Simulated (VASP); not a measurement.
A run of VASP 6.6.1 is set up as follows.

INCAR

```
PREC = Accurate ; ENCUT = 600
EDIFF = 1E-6 ; ISMEAR = 0
SIGMA = 0.1 ; LREAL = False
LASPH = True ; NELM = 120
ALGO = Normal ; ISIF = 2
LWAVE = False ; LCHARG = False
GGA = PE ; NBANDS = 50
GGA_COMPAT = False
```

KPOINTS

```
Automatic mesh
0
Gamma
  6 6 14
```

The input POSCAR:

```
Ge3WN5
1.0
    6.6331451380      0.0000000000      0.0000000000
   -3.3165725690      5.7444721965      0.0000000000
    0.0000000000      0.0000000000      2.7505581626
Ge W N
3 1 5
Direct
    0.4633920124      0.0000000000      0.0000000000
    0.0000000000      0.4633920124      0.0000000000
    0.5366079876      0.5366079876      0.0000000000
    0.0000000000      0.0000000000      0.0000000000
    0.2288146464      0.0000000000      0.5000000000
    0.0000000000      0.2288146464      0.5000000000
    0.7711853536      0.7711853536      0.5000000000
    0.3333333333      0.6666666667      0.5000000000
    0.6666666667      0.3333333333      0.5000000000
```

Potentials or basis: VASP PAW PBE potentials, release 64 (Ge_d, W_sv, N).

Command:

```bash
$ cat potpaw_PBE.64/Ge_d/POTCAR potpaw_PBE.64/W_sv/POTCAR potpaw_PBE.64/N/POTCAR > POTCAR
$ mpirun -np 1 vasp_std > vasp.out
```

**Question.** What does it give for the largest force?

**Answer.** 0.084 eV/Å.

**Question.** Estimate the band gap on the k mesh.

**Answer.** Zero (an odd number of electrons rules out a gap without spin polarisation).

Stress tensor (GPa, compression positive):
```
0.33 0.00 0.00
0.00 0.33 0.00
0.00 0.00 0.75
```

Caveat: spin-orbit coupling is left out, which moves the levels of the heavy elements; an odd number of electrons without spin polarisation forces a metal; a magnetic or distorted state may lie lower.

The PBE single point behind this (9 atoms in its input) needed 7.1 min of wall time on one MPI rank of Intel Xeon 8481C. The host was shared with other jobs, which can slow a run.
